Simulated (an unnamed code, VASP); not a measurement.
ZnBrF: VASP beside the unnamed code

POSCAR

```
ZnBrF
1.0
    3.3688881279      0.0000000000      0.0000000000
   -1.6844440639      2.9175427012      0.0000000000
    0.0000000000      0.0000000000     28.9511683168
Zn F Br
1 1 1
Direct
    0.3333333333      0.6666666667      0.3186099787
    0.6666666667      0.3333333333      0.3544543383
    0.6666666667      0.3333333333      0.2595405335
```

INCAR.step1

```
  PREC = Accurate
  ENCUT = 520
  ISMEAR = 0
  SIGMA = 0.01
  LREAL = False
  LASPH = True
  NELM = 100
  LDIPOL = True
  IDIPOL = 3
  DIPOL = 0.5 0.5 0.311
  NBANDS = 20
  GGA = PE
  ALGO = Normal
  EDIFF = 1E-4
  LWAVE = True
  LCHARG = False
```

File INCAR.step2:

```
  PREC = Accurate
  ENCUT = 520
  EDIFF = 1E-6
  ISMEAR = 0
  SIGMA = 0.01
  LREAL = False
  LASPH = True
  NELM = 100
  ALGO = Normal
  ISIF = 2
  LWAVE = False
  LCHARG = True
  LDIPOL = True
  IDIPOL = 3
  DIPOL = 0.5 0.5 0.311
  METAGGA = R2SCAN
  LMIXTAU = True
  LELF = True
  LVHAR = True
  LVACPOTAV = True
  NBANDS = 20
  ISTART = 1
```

KPOINTS

```
regular mesh
0
Gamma
  12 12 1
```

Input for the unnamed code:

```yaml
crystal:
  lattice:
    - [3.3688881279, 0.0, 0.0]
    - [-1.6844440639, 2.9175427012, 0.0]
    - [0.0, 0.0, 28.9511683168]
  atoms:
    - { symbol: Zn, position: [0.3333333333, 0.6666666667, 0.3186099787] }
    - { symbol: F, position: [0.6666666667, 0.3333333333, 0.3544543383] }
    - { symbol: Br, position: [0.6666666667, 0.3333333333, 0.2595405335] }
  periodic: [true, true, false]
kpoints:
  mp_grid: { grid: [12, 12, 1] }
  band_path:
    path: [[0.0, 0.0, 0.0], [0.5, 0.0, 0.0], [0.3333333333, 0.3333333333, 0.0]]
    npoints: 1
hamiltonian:
  xc: r2scan
scf:
  occupations: { method: fixed }
  n_extra_bands: 4
output:
  forces: true
  stress: true
  eigenvalues: true
```

Alike in both runs: task single point; functional r2SCAN; k mesh 12 × 12 × 1; no spin polarisation.

|  | VASP | unnamed code |
| --- | --- | --- |
| version | VASP 6.6.1 | unnamed code |
| potentials or method | VASP PAW PBE potentials, release 64 (Zn, F, Br) | plane waves, PAW |
| plane-wave cutoff (eV) | 520 | 500 |
| occupations | gaussian, width 0.01 eV | fixed |
| valence electrons in the cell | 26 | 26 |

```tsv
	VASP	unnamed code	unnamed code less VASP
gap on the k mesh at the Fermi level (eV)	1.66	1.68	+0.016
rms of the force components (eV/Å)	0.019	0.000	-0.0186
```

VASP's potentials were made for PBE, not for r2SCAN. Atom by atom the forces differ by 0.019 eV/Å (rms over components).

Time and hardware:

|  | VASP | unnamed code |
| --- | --- | --- |
| wall time | not given | 17 s |
| run on | 1 core | 2 threads |
| processor | Intel Xeon Platinum 8375C (Ice Lake) | Arm Neoverse V1 |
| launch command | `mpirun -np 1 vasp_std > vasp.out` | `dft run input.yaml --threads 2 --pin off --max-ram 2764MiB --backend cpu --events-out ev --progress --plain --runs-dir out` |

Each time is that of a single run on a shared host, so it is rough. A run may also have computed things that aren't shown. The unnamed code was a development build.
